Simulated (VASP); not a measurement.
Ag, in a box:

```
Ag
1.0
    10.50000    0.00000    0.00000
     0.00000   11.00000    0.00000
     0.00000    0.00000   11.50000
Ag
1
Direct
  0.50000 0.50455 0.50000
```

Base run:

- Program: VASP 6.6.1
- Functional: HSE06
- Dispersion: D3(BJ)
- Potentials or basis: VASP PAW PBE potentials, release 64 (Ag)
- Cutoff: 400 eV
- k mesh: 1 × 1 × 1
- Occupations: gaussian, width 0.005 eV
- Spin: collinear spin
- Starting moments: [0.5] μB

Its results: gap between the frontier levels 1.72 eV; net moment 1.00 μB per cell; site moments Ag +0.36 μB.

Question: The run is repeated on the same cell with these changes: functional from HSE06 to revPBE; further incar settings from ALGO = Normal; EDIFF = 1e-06; NBANDS = 16 to ALGO = Normal; EDIFF = 1e-06; NBANDS = 16; NELMDL = -8. What comes out?

Answer: Gap between the frontier levels 0.80 eV; net moment 1.00 μB per cell; site moments Ag +0.34 μB.

Wall times: revPBE+D3(BJ) single point, 3.8 min; HSE06+D3(BJ) single point, 8.5 min. They ran on one MPI rank of Intel Xeon (Emerald Rapids). Launch command: `mpirun -np 1 vasp_gam > vasp.out`. Each time covers all that its run computed. The hosts were shared with other jobs, which can slow a run.
